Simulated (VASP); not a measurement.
A run of VASP 6.6.1:

The input INCAR:

```
PREC = Accurate ; ENCUT = 520
EDIFF = 1E-7 ; ISMEAR = 0
SIGMA = 0.1 ; LREAL = Auto
LASPH = T ; NELM = 60
ALGO = Normal ; ISIF = 2
LWAVE = F ; LCHARG = T
LDIPOL = T ; IDIPOL = 3
DIPOL = 0.5 0.5 0.460 ; GGA = PE
IVDW = 12 ; LVHAR = T
LVACPOTAV = T ; NBANDS = 160
KPAR = 4
```

Contents of KPOINTS:

```
Automatic mesh
0
Gamma
  5 5 1
```

File POSCAR:

```
HW20C
1.0
    6.3187499324      0.0000000000      0.0000000000
    0.0000000000      6.3187499324      0.0000000000
    0.0000000000      0.0000000000     26.4187499324
W C H
20 1 1
Direct
    0.2500000000      0.7500000000      0.3217411884
    0.2500000000      0.2500000000      0.3217411884
    0.7500000000      0.7500000000      0.3217411884
    0.7500000000      0.2500000000      0.3217411884
    0.5000000000      0.5000000000      0.3815353683
    0.5000000000      0.0000000000      0.3815353683
    0.0000000000      0.5000000000      0.3815353683
    0.0000000000      0.0000000000      0.3815353683
    0.7500000000      0.2500000000      0.4412340268
    0.7500000000      0.7500000000      0.4408558371
    0.2500000000      0.2500000000      0.4408558371
    0.2500000000      0.7500000000      0.4401097189
    0.0010390589     -0.0010390589      0.5021422413
    0.0010390589      0.5010390589      0.5021422413
    0.4989609411     -0.0010390589      0.5021422413
    0.4989609411      0.5010390589      0.5021422413
    0.2500000000      0.7500000000      0.5553264132
    0.2500000000      0.2500000000      0.5560589343
    0.7500000000      0.7500000000      0.5560589343
    0.7500000000      0.2500000000      0.5645907340
    0.7500000000      0.2500000000      0.6341260999
    0.7500000000      0.2500000000      0.6755831027
```

Potentials or basis: VASP PAW PBE potentials, release 64 (W_sv, C, H).

The run is started by

```sh
$ cat potpaw_PBE.64/W_sv/POTCAR potpaw_PBE.64/C/POTCAR potpaw_PBE.64/H/POTCAR > POTCAR
$ mpirun -np 4 vasp_std > vasp.out
```

Hardware: 4 MPI ranks on Intel(R) Xeon(R) Platinum 8259CL CPU @ 2.50GHz (Skylake/Cascade Lake), with other jobs on the host.

How long does it take, and how much memory?

Wall time 22 min on 4 MPI ranks on Intel(R) Xeon(R) Platinum 8259CL CPU @ 2.50GHz (Skylake/Cascade Lake), with other jobs on the host, peak memory 1.3 GiB a rank. Counts: scf iterations 42, k points 6.
